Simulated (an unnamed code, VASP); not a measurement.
# One calculation of PtS2, two programs

Contents of INCAR:

```
PREC = Accurate
ENCUT = 520
EDIFF = 1E-7
ISMEAR = -1
SIGMA = 0.05
LREAL = F
LASPH = T
NELM = 150
ALGO = Normal
ISIF = 2
LWAVE = F
LCHARG = F
LMAXMIX = 4
LDAU = T
LDAUTYPE = 2
LDAUL = 2 -1
LDAUU = 3 0
LDAUJ = 0 0
LDAUPRINT = 1
GGA = PE
NBANDS = 18
```

KPOINTS

```
Automatic mesh
0
Gamma
  9 9 5
```

POSCAR

```
PtS2
1.0
    3.5432000000      0.0000000000      0.0000000000
   -1.7716000000      3.0685012107      0.0000000000
    0.0000000000      0.0000000000      5.0388000000
Pt S
1 2
Direct
    0.0000000000      0.0000000000      0.0000000000
    0.6666666667      0.3333333333      0.7730000000
    0.3333333333      0.6666666667      0.2270000000
```

File input.yaml:

```yaml
crystal:
  lattice:
    - [3.5432, 0.0, 0.0]
    - [-1.7716, 3.0685012107, 0.0]
    - [0.0, 0.0, 5.0388]
  atoms:
    - { symbol: Pt, position: [0.0, 0.0, 0.0] }
    - { symbol: S, position: [0.6666666667, 0.3333333333, 0.773] }
    - { symbol: S, position: [0.3333333333, 0.6666666667, 0.227] }
hamiltonian:
  xc: pbe
  pseudopotentials: { kind: paw }
  hubbard: { sites: [{ species: Pt, l: d, u_eff: 3.0 }] }
kpoints:
  mp_grid: { grid: [9, 9, 5] }
  band_path:
    path:
      - [[0.0, 0.0, 0.0], [0.5, 0.0, 0.0], [0.3333333333, 0.3333333333, 0.0], [0.0, 0.0, 0.0], [0.0, 0.0, 0.5], [0.5, 0.0, 0.5], [0.3333333333, 0.3333333333, 0.5], [0.0, 0.0, 0.5]]
      - [[0.5, 0.0, 0.5], [0.5, 0.0, 0.0]]
      - [[0.3333333333, 0.3333333333, 0.0], [0.3333333333, 0.3333333333, 0.5]]
    npoints: 14
scf:
  occupations: { method: fermi_dirac, width: 0.05 }
  n_extra_bands: 7
output:
  forces: true
  stress: true
  eigenvalues: true
  fatbands: false
```

Alike in both runs: functional PBE; k mesh 9 × 9 × 5; occupations fermi-dirac, width 0.05 eV; no spin polarisation; Hubbard terms Pt d U = 3.0 eV.

```csv
,VASP,unnamed code
version,VASP 6.6.1,unnamed code
potentials or method,"VASP PAW PBE potentials, release 64 (Pt, S)",unnamed-code PAW
plane-wave cutoff (eV),520,420
valence electrons in the cell,22,30
task,single point,band structure
```

VASP gave:

| Quantity | Value |
| --- | --- |
| gap on the k mesh at the Fermi level (eV) | 0.97 |
| least direct gap on the mesh (eV) | 1.06 |
| pressure (GPa) | 8.7 |
| traceless stress, the component that is largest in VASP (GPa) | 0.20 |
| rms of the force components (eV/Å) | 0.489 |

Which values does the unnamed code return?

gap on the k mesh at the Fermi level (eV): 0.98; least direct gap on the mesh (eV): 1.06; pressure (GPa): 12.0; traceless stress, the component that is largest in VASP (GPa): -1.09; rms of the force components (eV/Å): 0.630.

The programs project onto different local orbitals, so the same U acts differently, and such runs can settle in different states. Atom by atom the forces differ by 0.141 eV/Å (rms over components). VASP's potentials hold 22 valence electrons a cell and the unnamed code's 30, so a difference there can come from the potentials and not from the codes.

Neither program's run includes spin-orbit coupling.

Run times:

- unnamed code: 4.7 s of wall time on 2 threads of an Arm Neoverse V1, started by `dft run input.yaml --threads 2 --pin off --max-ram 5632MiB --backend cpu --events-out ev --progress --plain --runs-dir out`.

Each run was timed once on a host shared with other jobs, which can slow it. A time includes anything else that the run computed. The unnamed code was a development build.
